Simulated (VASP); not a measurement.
A run of VASP 6.6.1 is set up as follows.

File INCAR:

```
SYSTEM = Sn5Se2S3
PREC     = Accurate       ! precision mode
ENCUT    = 520            ! plane-wave cutoff, eV
EDIFF    = 1E-6           ! SCF threshold, eV
ISMEAR   = 0              ! smearing method
SIGMA    = 0.1            ! smearing width, eV
LREAL    = .FALSE.        ! projectors in reciprocal space
LASPH    = .TRUE.         ! aspherical terms in the spheres
NELM     = 120            ! most SCF steps
ALGO     = Normal         ! electronic algorithm
ISIF     = 2              ! what is computed and relaxed
LWAVE    = .FALSE.        ! write WAVECAR
LCHARG   = .FALSE.        ! write CHGCAR
GGA      = PE             ! functional
NBANDS   = 61             ! bands
GGA_COMPAT= .FALSE.      
KPAR     = 8
```

KPOINTS

```
regular mesh
0
G
  6 6 6
  0 0 0
```

File POSCAR:

```
Sn5Se2S3
1.0
   -2.1152673100      2.1152673100     14.9571985700
    2.1152673100     -2.1152673100     14.9571985700
    2.1152673100      2.1152673100    -14.9571985700
Sn Se S
5 2 3
Direct
    0.7000000000      0.7000000000      0.0000000000
    0.3000000000      0.3000000000      0.0000000000
    0.9000000000      0.9000000000      0.0000000000
    0.5000000000      0.5000000000      0.0000000000
    0.1000000000      0.1000000000      0.0000000000
    0.8000000000      0.8000000000      0.0000000000
    0.2000000000      0.2000000000      0.0000000000
    0.4000000000      0.4000000000      0.0000000000
    0.0000000000      0.0000000000      0.0000000000
    0.6000000000      0.6000000000      0.0000000000
```

Potentials or basis: VASP PAW PBE potentials, release 64 (Sn_d, Se, S).

Command:

```sh
$ cat potpaw_PBE.64/Sn_d/POTCAR potpaw_PBE.64/Se/POTCAR potpaw_PBE.64/S/POTCAR > POTCAR
$ mpirun -np 8 vasp_std > vasp.out
```

(1) What does it give for the band gap on the k mesh?

(2) Predict the pressure.

(3) Predict the largest force.

## Answers

(1) 0.21 eV.

(2) -1.2 GPa.

(3) 0.279 eV/Å.

Caveat: semilocal functionals underestimate gaps, and a narrow one can read as zero; spin-orbit coupling is left out, which moves the levels of the heavy elements.

The PBE single point behind this (10 atoms in its input) took 19 min on 8 MPI ranks of Intel Xeon Platinum 8375C (Ice Lake). The host was shared with other jobs, which can slow a run.
